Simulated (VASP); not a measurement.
# HfB2 (P6/mmm) in VASP: a series of runs, part 3 of 3

VASP 6.6.1.

## Step 5: Single point, RPBE

This run uses another cell than the first one, of 10.12 Å³/atom, 1.022 times its volume.

Contents of INCAR:

```
SYSTEM = HfB2
ALGO = Normal
EDIFF = 1E-6
ENCUT = 520
GGA = RP
ISIF = 2
ISMEAR = 0
LASPH = .TRUE.
LCHARG = .FALSE.
LREAL = .FALSE.
LWAVE = .FALSE.
NBANDS = 15
NELM = 60
PREC = Accurate
SIGMA = 0.05
```

Contents of KPOINTS:

```
k-points
0
G
  8 8 8
  0 0 0
```

Contents of POSCAR:

```
HfB2
1.0
    3.1651545026      0.0000000000      0.0000000000
   -1.5825772513      2.7411042062      0.0000000000
    0.0000000000      0.0000000000      3.5008930599
Hf B
1 2
Direct
    0.0000000000      0.0000000000      0.0000000000
    0.3333333333      0.6666666667      0.5000000000
    0.6666666667      0.3333333333      0.5000000000
```

Potentials or basis: VASP PAW PBE potentials, release 64 (Hf_pv, B).

Launch:

```console
cat potpaw_PBE.64/Hf_pv/POTCAR potpaw_PBE.64/B/POTCAR > POTCAR
mpirun -np 1 vasp_std > vasp.out
```

OUTCAR:

```text
SYSTEM = HfB2
   EDIFF = 1E-6
   ENCUT = 520
   GGA = RP
   ISIF = 2
   ISMEAR = 0
   LASPH = .TRUE.
   LREAL = .FALSE.
   NELM = 60
   PREC = Accurate

 ion  position               nearest neighbor table
   1  0.000  0.000  0.000-   2 2.53   3 2.53   2 2.53   3 2.53   3 2.53   3 2.53   2 2.53   2 2.53
                             3 2.53   3 2.53   2 2.53   2 2.53
   2  0.333  0.667  0.500-   3 1.83   3 1.83   3 1.83   1 2.53   1 2.53   1 2.53   1 2.53   1 2.53
                             1 2.53
   3  0.667  0.333  0.500-   2 1.83   2 1.83   2 1.83   1 2.53   1 2.53   1 2.53   1 2.53   1 2.53
                             1 2.53

  LATTYP: Found a hexagonal cell.
 ALAT       =     3.1651545026
 C/A-ratio  =     1.1060733550

  Lattice vectors:

 A1 = (   3.1651545026,   0.0000000000,   0.0000000000)
 A2 = (  -1.5825772513,   2.7411042062,   0.0000000000)
 A3 = (   0.0000000000,   0.0000000000,   3.5008930599)

Analysis of symmetry for initial positions (statically):
=====================================================================
 Subroutine PRICEL returns:
 Original cell was already a primitive cell.

 Routine SETGRP: Setting up the symmetry group for a
 hexagonal supercell.

 Subroutine GETGRP returns: Found 24 space group operations
[... 179 lines left out ...]
      3     -22.6506      2.00000
      4      -6.0801      2.00000
      5       4.6738      2.00000
      6       4.7424      2.00000
      7       4.7424      2.00000
      8       4.8158      2.00000
      9      11.5461      0.00000
     10      11.5461      0.00000
     11      12.2021      0.00000
     12      12.2021      0.00000
     13      12.3530      0.00000
     14      12.4773      0.00000
[... 401 lines left out ...]
      2     -23.1323      2.00000
      3     -22.7765      2.00000
      4      -3.1392      2.00000
      5       0.0236      2.00000
      6       3.5589      2.00000
      7       3.6420      2.00000
      8       4.9859      2.00000
      9       9.1653      0.00000
     10      11.3616      0.00000
     11      12.6321      0.00000
     12      13.4317      0.00000
     13      14.4485      0.00000
     14      16.0074      0.00000
     15      18.9859      0.00000

 [... further k-points ...]
[... 5 lines left out ...]
  --------------------------------------------------------------------------------------
  -------------------------------------------------------------------------------------
  Total       -0.1117805     -0.1117805     -0.0719341      0.0000000      0.0000000      0.0000000
  in kB       -5.8962688     -5.8962688     -3.7944273      0.0000000      0.0000000      0.0000000
  external PRESSURE =      -5.1956549 kB  Pullay stress =       0.0000000 kB

 VOLUME and BASIS-vectors are now :
 -----------------------------------------------------------------------------
  energy-cutoff  :      520.00
  volume of cell :       30.37
      direct lattice vectors                 reciprocal lattice vectors
     3.165154503  0.000000000  0.000000000     0.315940343  0.182408242  0.000000000
    -1.582577251  2.741104206  0.000000000     0.000000000  0.364816484  0.000000000
     0.000000000  0.000000000  3.500893060     0.000000000  0.000000000  0.285641401

 POSITION                                       TOTAL-FORCE (eV/Angst)
 -----------------------------------------------------------------------------------
      0.00000      0.00000      0.00000         0.000000     -0.000000     -0.000000
     -0.00000      1.82740      1.75045        -0.000000      0.000000      0.000000
      1.58258      0.91370      1.75045         0.000000     -0.000000     -0.000000
 -----------------------------------------------------------------------------------
    total drift:                               -0.000000      0.000000      0.000000

  FREE ENERGIE OF THE ION-ELECTRON SYSTEM (eV)
  ---------------------------------------------------
  free  energy   TOTEN  =       -25.2832235372 eV

  energy  without entropy=      -25.2825586642  energy(sigma->0) =      -25.28289110
```

OSZICAR:

```text
N       E                     dE             d eps       ncg     rms          rms(c)
DAV:   1     0.318822920158E+02    0.31882E+02   -0.80327E+03  1500   0.102E+03
DAV:   2    -0.259406587733E+02   -0.57823E+02   -0.53655E+02  2034   0.218E+02
DAV:   3    -0.275512769996E+02   -0.16106E+01   -0.16019E+01  1969   0.272E+01
DAV:   4    -0.275581726581E+02   -0.68957E-02   -0.68941E-02  1752   0.218E+00
DAV:   5    -0.275582166785E+02   -0.44020E-04   -0.44018E-04  1962   0.151E-01    0.506E+01
DAV:   6    -0.253886362764E+02    0.21696E+01   -0.26892E+00  1794   0.117E+01    0.371E+01
DAV:   7    -0.253410686906E+02    0.47568E-01   -0.88971E-01  1822   0.688E+00    0.114E+01
DAV:   8    -0.252862348629E+02    0.54834E-01   -0.20135E-01  1696   0.337E+00    0.149E+00
DAV:   9    -0.252832896064E+02    0.29453E-02   -0.14406E-02  1703   0.965E-01    0.328E-01
DAV:  10    -0.252832202751E+02    0.69331E-04   -0.51523E-04  1857   0.179E-01    0.246E-01
DAV:  11    -0.252832265706E+02   -0.62955E-05   -0.43300E-05  1948   0.511E-02    0.120E-01
DAV:  12    -0.252832234060E+02    0.31646E-05   -0.45032E-06  1809   0.171E-02    0.987E-03
DAV:  13    -0.252832235372E+02   -0.13125E-06   -0.24550E-07   799   0.431E-03
   1 F= -.25283224E+02 E0= -.25282891E+02  d E =-.664873E-03
```

Wall time 14 s (1 thread of Intel Xeon 6975P-C, shared host); peak memory 0.16 GiB.

What came out:

```yaml
Free_energy: -25.2832 eV
Pressure: -0.5 GPa
Band_gap_on_the_k_mesh: zero (band 8 reaches 8.17 eV, above the bottom of band 9 at 7.61 eV)
```

Caveat: the PAW data sets were made with another functional, which shifts forces and pressure a little; spin-orbit coupling is left out, which moves the levels of the heavy elements.

## Step 6: Overview

```csv
level,cell,gap on the mesh (eV),pressure (GPa)
BLYP+D3(BJ),"a = 3.127, b = 3.127, c = 3.509 Å, angles 90.0, 90.0, 120.0°, 3 atoms",none,-5.6
BLYP+D3(BJ),"a = 3.123, b = 3.123, c = 3.503 Å, angles 90.0, 90.0, 120.0°, 3 atoms",none,-4.6
RPBE,"a = 3.177, b = 3.177, c = 3.523 Å, angles 90.0, 90.0, 120.0°, 3 atoms",none,-3.7
RPBE,"a = 3.165, b = 3.165, c = 3.501 Å, angles 90.0, 90.0, 120.0°, 3 atoms",none,-0.5
```

Alike in all rows: task single point; potentials or basis VASP PAW PBE potentials, release 64 (Hf_pv, B); no spin polarisation; k mesh 8 × 8 × 8; cutoff (eV) 520; smearing gaussian 0.05 eV.

Caveats: the PAW data sets were made with another functional, which shifts forces and pressure a little; spin-orbit coupling is left out, which moves the levels of the heavy elements; pairwise dispersion overbinds metals, which lowers pressure and volume (some runs).

Total energies depend on the potentials used, so only differences within one code and one set of settings carry meaning.
